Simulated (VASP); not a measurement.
# AlN (P6_3mc) in VASP: notebook

Aim: see how the results for AlN move with the level of theory and the settings. Levels: PBEsol, r2SCAN, PBE0. Tasks: single point, relaxation of cell and atoms.

Everything below comes from runs of VASP 6.6.1. Logs are shortened: lines on timing, memory, paths and dates and some standing lists are left out, and cuts for length are marked.

## Step 1: The cell of the first run

It takes space group P6_3mc (No. 186, hexagonal). The conventional cell has a = 3.097 Å, b = 3.097 Å, c = 5.032 Å, α = 90.00°, β = 90.00°, γ = 120.00°. Within 2.5 Å of Al (site symmetry 3m) lie 4 N at 1.89 to 1.90 Å. Within 2.5 Å of N (site symmetry 3m) lie 4 Al at 1.89 to 1.90 Å.

## Step 2: Single point, PBEsol

Contents of INCAR:

```
SYSTEM = AlN
PREC = Accurate
ENCUT = 520
EDIFF = 1E-7
ISMEAR = 0
SIGMA = 0.1
LREAL = .FALSE.
LASPH = .TRUE.
NELM = 100
ALGO = Normal
ISIF = 2
LWAVE = .FALSE.
LCHARG = .FALSE.
GGA = PS
NBANDS = 16
```

Contents of KPOINTS:

```
regular mesh
0
G
  6 6 4
  0 0 0
```

Contents of POSCAR:

```
AlN
1.0
    3.0972944900      0.0000000000      0.0000000000
   -1.5486472500      2.6823357100      0.0000000000
    0.0000000000      0.0000000000      5.0316425600
Al N
2 2
Direct
    0.3333333300      0.6666666700      0.0000000000
    0.6666666700      0.3333333300      0.5000000000
    0.3333333300      0.6666666700      0.3750000000
    0.6666666700      0.3333333300      0.8750000000
```

Potentials or basis: VASP PAW PBE potentials, release 64 (Al, N).

Started as:

```
$ cat potpaw_PBE.64/Al/POTCAR potpaw_PBE.64/N/POTCAR > POTCAR
$ mpirun -np 1 vasp_std > vasp.out
```

OUTCAR:

```text
SYSTEM = AlN
   PREC = Accurate
   ENCUT = 520
   EDIFF = 1E-7
   ISMEAR = 0
   LREAL = .FALSE.
   LASPH = .TRUE.
   NELM = 100
   ISIF = 2
   GGA = PS

 ion  position               nearest neighbor table
   1  0.333  0.667  0.000-   3 1.89   4 1.90   4 1.90   4 1.90   2 3.09   2 3.09   2 3.09   2 3.09
                             2 3.09   2 3.09
   2  0.667  0.333  0.500-   4 1.89   3 1.90   3 1.90   3 1.90   1 3.09   1 3.09   1 3.09   1 3.09
                             1 3.09   1 3.09
   3  0.333  0.667  0.375-   1 1.89   2 1.90   2 1.90   2 1.90
   4  0.667  0.333  0.875-   2 1.89   1 1.90   1 1.90   1 1.90

  LATTYP: Found a hexagonal cell.
 ALAT       =     3.0972944900
 C/A-ratio  =     1.6245283024

  Lattice vectors:

 A1 = (   3.0972944900,   0.0000000000,   0.0000000000)
 A2 = (  -1.5486472500,   2.6823357100,   0.0000000000)
 A3 = (   0.0000000000,   0.0000000000,   5.0316425600)

Analysis of symmetry for initial positions (statically):
=====================================================================
 Subroutine PRICEL returns:
 Original cell was already a primitive cell.

 Routine SETGRP: Setting up the symmetry group for a
 hexagonal supercell.

 Subroutine GETGRP returns: Found 12 space group operations
 (whereof  6 operations were pure point group operations)
 out of a pool of 24 trial point group operations.

The static configuration has the point symmetry C_3v.
 The point group associated with its full space group is C_6v.

Analysis of symmetry for dynamics (positions and initial velocities):
=====================================================================
 Subroutine PRICEL returns:
 Original cell was already a primitive cell.

 Routine SETGRP: Setting up the symmetry group for a
 hexagonal supercell.

 Subroutine GETGRP returns: Found 12 space group operations
 (whereof  6 operations were pure point group operations)
 out of a pool of 24 trial point group operations.

The dynamic configuration has the point symmetry C_3v.
 The point group associated with its full space group is C_6v.

 Subroutine INISYM returns: Found 12 space group operations
 (whereof  6 operations are pure point group operations),
 and found     1 'primitive' translations

----------------------------------------------------------------------------------------

                                     Primitive cell

  volume of cell :      41.8028

[... 90 lines left out ...]
   EDIFFG = 0.1E-05   stopping-criterion for IOM
   NSW    =      0    number of steps for IOM
   IBRION =     -1    ionic relax: 0-MD 1-quasi-New 2-CG
   NFREE  =      0    steps in history (QN), initial steepest desc. (CG)
   ISIF   =      2    stress and relaxation
   ISYM   =      2    0-nonsym 1-usesym 2-fastsym
   POTIM  = 0.5000    time-step for ionic-motion
   TEBEG  =    0.0;   TEEND  =   0.0 temperature during run
   PSTRESS=    0.0 pullay stress
   NELECT =      16.0000    total number of electrons
   NUPDOWN=      -1.0000    fix difference up-down
   EMIN   =  10.00;   EMAX   =-10.00  energy-range for DOS
   EFERMI =   0.00;   METHOD = LEGACY
   ISMEAR =     0;   SIGMA  =   0.10  broadening in eV -4-tet -1-fermi 0-gaus
   EFERMI_NEDOS =   21; number of points for ismear=-14 and -15
   IALGO  =     38    algorithm
   IMIX   =      4    mixing-type and parameters
     AMIX     =   0.40;   BMIX     =  1.00
     AMIX_MAG =   1.60;   BMIX_MAG =  1.00
  volume/ion in A,a.u.               =      10.45        70.52
  Fermi-wavevector in a.u.,A,eV,Ry     =   1.188629  2.246183 19.222843  1.412839
  Thomas-Fermi vector in A             =   2.324754
   LORBIT       =      0    0 simple, 1 ext, 2 COOP (PROOUT), +10 PAW based schemes
   GGA     = PS    functional components
   LHFCALC =     F    Hartree Fock is set to
   AEXX    =    0.0000 exact exchange contribution
   IVDW    =     0    specifies the selected vdW correction
   LEPSILON=     F    determine dielectric tensor
   LRPA    =     F    only Hartree local field effects (RPA)
 non-spin polarized calculation
 Gauss-broadening in eV      SIGMA  =   0.10
  energy-cutoff  :      520.00
  volume of cell :       41.80
 maximum number of plane-waves:      1136
 NGX is ok and might be reduce to    24
   NGX = 11   NGY = 11   NGZ = 19

 number of electron      15.9999998 magnetization

 Free energy of the ion-electron system (eV)
  ---------------------------------------------------
  ext. energy  EPLUGINS =         0.00000000
  ---------------------------------------------------
  free energy    TOTEN  =       -31.29947538 eV

  energy without entropy =      -31.29947538  energy(sigma->0) =      -31.29947538

 E-fermi :   6.3971     XC(G=0): -11.1046

 val. band max:        5.9055254715   @ k =   0.0000   0.0000   0.0000
 cond. band min:      10.1557909830   @ k =   0.0000   0.0000   0.0000
 fundamental gap:      4.2502655115
 Fermi energy:         6.3971292297

 k-point     1 :       0.0000    0.0000    0.0000
  band No.  band energies     occupation
      1      -9.1042      2.00000
      2      -6.9792      2.00000
      3      -0.0755      2.00000
      4       5.2925      2.00000
      5       5.2925      2.00000
      6       5.8990      2.00000
[... 376 lines left out ...]
      3       1.2183      2.00000
      4       1.2183      2.00000
      5       2.1584      2.00000
      6       2.1584      2.00000
[... 8 lines left out ...]
     15      19.7834      0.00000
     16      19.7834      0.00000

------------------------ aborting loop because EDIFF is reached ----------------------------------------

  FORCE on cell =-STRESS in cart. coord.  units (eV):
  Direction    XX          YY          ZZ          XY          YZ          ZX
  --------------------------------------------------------------------------------------
  -------------------------------------------------------------------------------------
  Total        0.2148154      0.2148154     -0.1245553     -0.0000000     -0.0000000      0.0000000
  in kB        8.2332351      8.2332351     -4.7738363     -0.0000000     -0.0000000      0.0000000
  external PRESSURE =       3.8975447 kB  Pullay stress =       0.0000000 kB

 VOLUME and BASIS-vectors are now :
 -----------------------------------------------------------------------------
  energy-cutoff  :      520.00
  volume of cell :       41.80
      direct lattice vectors                 reciprocal lattice vectors
     3.097294490  0.000000000  0.000000000     0.322862422  0.186404707  0.000000000
    -1.548647250  2.682335710  0.000000000     0.000000000  0.372809412  0.000000000
     0.000000000  0.000000000  5.031642560     0.000000000  0.000000000  0.198742257

 POSITION                                       TOTAL-FORCE (eV/Angst)
 -----------------------------------------------------------------------------------
     -0.00000      1.78822      0.00000        -0.000000     -0.000000     -0.286508
      1.54865      0.89411      2.51582         0.000000      0.000000     -0.286508
     -0.00000      1.78822      1.88687         0.000000     -0.000000      0.286508
      1.54865      0.89411      4.40269        -0.000000      0.000000      0.286508
 -----------------------------------------------------------------------------------
    total drift:                               -0.000009      0.000005     -0.000139

  FREE ENERGIE OF THE ION-ELECTRON SYSTEM (eV)
  ---------------------------------------------------
  free  energy   TOTEN  =       -31.2994753785 eV

  energy  without entropy=      -31.2994753785  energy(sigma->0) =      -31.29947538
```

stdout:

```text
POSCAR found type information on POSCAR AlN
 POSCAR found :  2 types and       4 ions
 scaLAPACK will be used
 -----------------------------------------------------------------------------
|                                                                             |
|                                                                             |
|     You enforced a specific xc type in the INCAR file but a different       |
|     I HOPE YOU KNOW WHAT YOU ARE DOING!                                     |
|                                                                             |
 -----------------------------------------------------------------------------

 LDA part: xc-table for (Slater+PW92), standard interpolation
 POSCAR, INCAR and KPOINTS ok, starting setup
 FFT: planning ... GRIDC
 FFT: planning ... GRID_SOFT
 FFT: planning ... GRID
 WAVECAR not read
 entering main loop
```

Run time: 12 s. Hardware: 1 thread of Intel Xeon Platinum 8375C at 2.90GHz (Ice Lake), shared host; peak memory 0.15 GiB.

What came out:

```yaml
Free_energy: -31.2995 eV
Pressure: 0.4 GPa
Largest_force: 0.287 eV/Å
Band_gap_on_the_k_mesh: 4.25 eV, direct
```

Forces on the atoms (eV/Å):
```
Al   0.000  0.000 -0.287
Al   0.000  0.000 -0.287
N    0.000  0.000  0.287
N    0.000  0.000  0.287
```

Stress tensor (GPa, compression positive):
```
 0.82  0.00  0.00
 0.00  0.82  0.00
 0.00  0.00 -0.48
```

Levels at points of the mesh, in eV from the valence-band top:
| k point | band 6 | band 7 | band 8 | band 9 | band 10 | band 11 |
| --- | --- | --- | --- | --- | --- | --- |
| (0.00, 0.00, 0.00) | -0.01 | 0.00 | 0.00 | 4.25 | 6.83 | 10.50 |
| (0.50, 0.00, 0.00) | -1.86 | -1.73 | -0.51 | 5.67 | 5.88 | 8.25 |
| (0.00, 0.00, 0.50) | -0.32 | -0.32 | -0.32 | 6.54 | 6.54 | 10.29 |
| (0.50, 0.00, 0.50) | -1.32 | -1.26 | -1.26 | 5.25 | 5.25 | 9.31 |

Caveat: the PAW data sets were made with another functional, which shifts forces and pressure a little.

(Continued in part 2 of 3.)
